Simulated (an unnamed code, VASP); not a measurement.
## Si: VASP beside the unnamed code

Contents of INCAR:

```
  PREC = Accurate
  ENCUT = 520
  EDIFF = 1E-6
  ISMEAR = -1
  SIGMA = 0.1
  LREAL = False
  LASPH = True
  NELM = 100
  ALGO = Normal
  ISIF = 2
  LWAVE = False
  LCHARG = False
  GGA = CA
  NBANDS = 16
```

The input KPOINTS:

```
Automatic mesh
0
Gamma
  15 15 4
```

POSCAR

```
Si
1.0
    2.5717149546      0.0000000000      0.0000000000
   -1.2858574773      2.2271704820      0.0000000000
    0.0000000000      0.0000000000      8.5327612793
Si
4
Direct
    0.0000000000      0.0000000000      1.0000000000
    1.0000000000      0.0000000000      0.5000000000
    0.3333333333      0.6666666667      0.2500000000
    0.6666666667      0.3333333333      0.7500000000
```

Input for the unnamed code:

```yaml
crystal:
  lattice:
    - [2.5717149546, 0.0, 0.0]
    - [-1.2858574773, 2.227170482, 0.0]
    - [0.0, 0.0, 8.5327612793]
  atoms:
    - { symbol: Si, position: [0.0, 0.0, 1.0] }
    - { symbol: Si, position: [1.0, 0.0, 0.5] }
    - { symbol: Si, position: [0.3333333333, 0.6666666667, 0.25] }
    - { symbol: Si, position: [0.6666666667, 0.3333333333, 0.75] }
hamiltonian:
  xc: lda
  pseudopotentials:
    kind: paw
    paw:
      Si: "pseudopotentials/Si.paw"
basis:
  ecutwfc: 420
  fft_grid_basis: typed
kpoints:
  mp_grid: { grid: [15, 15, 4], shift: [0, 0, 0] }
magnetization:
  spin_polarized: false
scf:
  occupations: { method: fermi_dirac, width: 0.1 }
  lower_state_search: "off"
output:
  stress: true
  write_density: true
  write_potential: true
  elf: true
  volumetric_format: npy
```

Alike in both runs: task single point; functional LDA; k mesh 15 × 15 × 4; occupations fermi-dirac, width 0.1 eV; no spin polarisation.

```csv
,VASP,unnamed code
version,VASP 6.6.1,unnamed code
potentials or method,"VASP PAW LDA potentials, release 64 (Si), cutoff 520 eV","plane waves (420 eV) with PAW, scalar-relativistic"
valence electrons in the cell,16,16
```

|  | VASP | unnamed code | unnamed code less VASP |
| --- | --- | --- | --- |
| pressure (GPa) | 15.5 | 15.3 | -0.12 |
| traceless stress, the component that is largest in VASP (GPa) | 2.17 | 2.17 | -0.005 |

LDA's correlation is that of Perdew and Zunger in VASP and of Perdew and Wang (1992) in the unnamed code.

Run times:

- unnamed code: 3 s of wall time on 2 threads of an Arm Neoverse V1.

Each run was timed once on a shared host, so it is rough. A run may also have computed things that aren't shown. The unnamed code was a development build.
